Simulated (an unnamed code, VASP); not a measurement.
This is a calculation of Co for the unnamed code.

Contents of input.yaml:

```yaml
crystal:
  lattice:
    - [2.4705617809, 0.0, 0.0]
    - [-1.2352808905, 2.1395692639, 0.0]
    - [0.0, 0.0, 8.0882338]
  atoms:
    - { symbol: Co, position: [0.6666666667, 0.3333333333, 0.75], spin: 2.0 }
    - { symbol: Co, position: [0.0, 0.0, 0.5], spin: 2.0 }
    - { symbol: Co, position: [0.3333333333, 0.6666666667, 0.25], spin: 2.0 }
    - { symbol: Co, position: [0.0, 0.0, 0.0], spin: 2.0 }
hamiltonian:
  xc: blyp
  pseudopotentials: { kind: paw }
  dispersion: d3bj
magnetization:
  spin_polarized: true
kpoints:
  mp_grid: { grid: [12, 12, 4] }
scf:
  occupations: { method: fermi_dirac, width: 0.05 }
output:
  forces: true
  stress: true
  eigenvalues: true
```

Potentials or basis: unnamed-code PAW.

The run is started by

```sh
$ dft run input.yaml --threads 2 --pin off --max-ram 5120MiB --backend cpu --events-out ev --progress --plain --runs-dir out
```

Q: Set up the same calculation for VASP 6.6.1. Potentials there: VASP PAW PBE potentials, release 64 (Co).

A: As run (the cutoff follows the program's own potentials):

The input INCAR:

```
PREC = Accurate
ENCUT = 520
EDIFF = 1E-6
ISMEAR = -1
SIGMA = 0.05
LREAL = F
LASPH = T
NELM = 150
ALGO = Normal
ISIF = 2
LWAVE = F
LCHARG = F
ISPIN = 2
MAGMOM = 2 2 2 2
LORBIT = 11
LMAXMIX = 4
GGA = B5
ALDAX = 1.0
AGGAX = 1.0
AGGAC = 1.0
ALDAC = 0.0
IVDW = 12
VDW_S6 = 1.0
VDW_S8 = 2.6996
VDW_A1 = 0.4298
VDW_A2 = 4.2359
NBANDS = 30
```

KPOINTS

```
Automatic mesh
0
Gamma
  12 12 4
```

POSCAR

```
Co
1.0
    2.4705617809      0.0000000000      0.0000000000
   -1.2352808905      2.1395692639      0.0000000000
    0.0000000000      0.0000000000      8.0882338000
Co
4
Direct
    0.6666666667      0.3333333333      0.7500000000
    0.0000000000      0.0000000000      0.5000000000
    0.3333333333      0.6666666667      0.2500000000
    0.0000000000      0.0000000000      0.0000000000
```

Potentials or basis: VASP PAW PBE potentials, release 64 (Co).

Launch:

```console
$ cat potpaw_PBE.64/Co/POTCAR > POTCAR
$ mpirun -np 1 vasp_std > vasp.out
```

Both were run:

|  | VASP | unnamed code | unnamed code less VASP |
| --- | --- | --- | --- |
| gap on the k mesh at the Fermi level (eV) | none | none | - |
| pressure (GPa) | -1.9 | -1.3 | +0.62 |
| traceless stress, the component that is largest in VASP (GPa) | -2.34 | -2.43 | -0.087 |
| net moment per atom (μB) | 1.60 | 1.61 | +0.016 |
| size of the moment on the site where the two differ most (μB) | 1.62 | 1.68 | +0.067 |

VASP's potentials were made for PBE, not for BLYP. Site moments also hang on the region over which each program counts them. A gap of «none» marks a metal or a gap that the smearing closes. VASP's potentials hold 36 valence electrons a cell and the unnamed code's 68, so a difference there can come from the potentials and not from the codes.

How long it took:

|  | unnamed code | VASP |
| --- | --- | --- |
| wall time | 22 s | not given |
| run on | 2 threads | 1 core |
| processor | Intel Xeon at 2.5 GHz (Skylake/Cascade Lake) | AMD EPYC 9R45 (Zen 5) |
| launch command | `dft run input.yaml --threads 2 --pin off --max-ram 5120MiB --backend cpu --events-out ev --progress --plain --runs-dir out` | `mpirun -np 1 vasp_std > vasp.out` |

Each run was timed once on a host shared with other jobs, which can slow it. A time includes anything else that the run computed. The unnamed code was a development build. These times show the scale of the cost.
